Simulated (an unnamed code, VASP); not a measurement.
# Two plane-wave programs on Ce2HfO6

```
CELL_PARAMETERS angstrom
-1.88462 1.88462 8.04835
1.88462 -1.88462 8.04835
1.88462 1.88462 -8.04835
ATOMIC_POSITIONS crystal
Ce 0.66397 0.66397 0.00000
Ce 0.33603 0.33603 0.00000
Hf 0.00000 0.00000 0.00000
O 0.07726 0.57726 0.50000
O 0.75000 0.25000 0.50000
O 0.42274 0.92274 0.50000
O 0.25000 0.75000 0.50000
O 0.92274 0.42274 0.50000
O 0.57726 0.07726 0.50000
```

Alike in both runs: functional PBE; k mesh 10 × 10 × 10; occupations gaussian, width 0.02 eV; no spin polarisation.

The unnamed code relaxed the structure, and its values are those at the end. VASP's run is a single point on that final structure, the one shown.

|  | VASP | unnamed code |
| --- | --- | --- |
| version | VASP 6.6.1 | unnamed code |
| potentials or method | VASP PAW PBE potentials, release 64 (Ce, Hf_pv, O) | scalar-relativistic, plane waves, PAW |
| plane-wave cutoff (eV) | 520 | 420 |
| valence electrons in the cell | 70 | 86 |

The unnamed code gave:

* gap on the k mesh at the Fermi level (eV): 1.85
* least direct gap on the mesh (eV): 1.90
* pressure (GPa): 0.0
* rms of the force components (eV/Å): 0.000

Problem. Estimate VASP's values.

Solution. gap on the k mesh at the Fermi level (eV): 1.85; least direct gap on the mesh (eV): 1.91; pressure (GPa): -0.9; rms of the force components (eV/Å): 0.043.

VASP's potentials hold 70 valence electrons a cell and the unnamed code's 86, so a difference there can come from the potentials and not from the codes.

Neither program's run includes spin-orbit coupling.

Cost of the runs:

|  | unnamed code | VASP |
| --- | --- | --- |
| wall time | 50 s | not given |
| run on | 1 thread | 1 core |
| processor | Intel Xeon 6975P-C (Granite Rapids) | Intel Xeon Platinum 8488C (Sapphire Rapids) |
| launch command | `dft run input.yaml --threads 1 --pin off --max-ram 2560MiB --backend cpu --events-out ev --progress --plain --runs-dir out` | `mpirun -np 1 vasp_std > vasp.out` |

Each run was timed once on a shared host, so it is rough. The unnamed code's time covers its whole relaxation, of 2 steps. The unnamed code was a development build. These times show the scale of the cost.
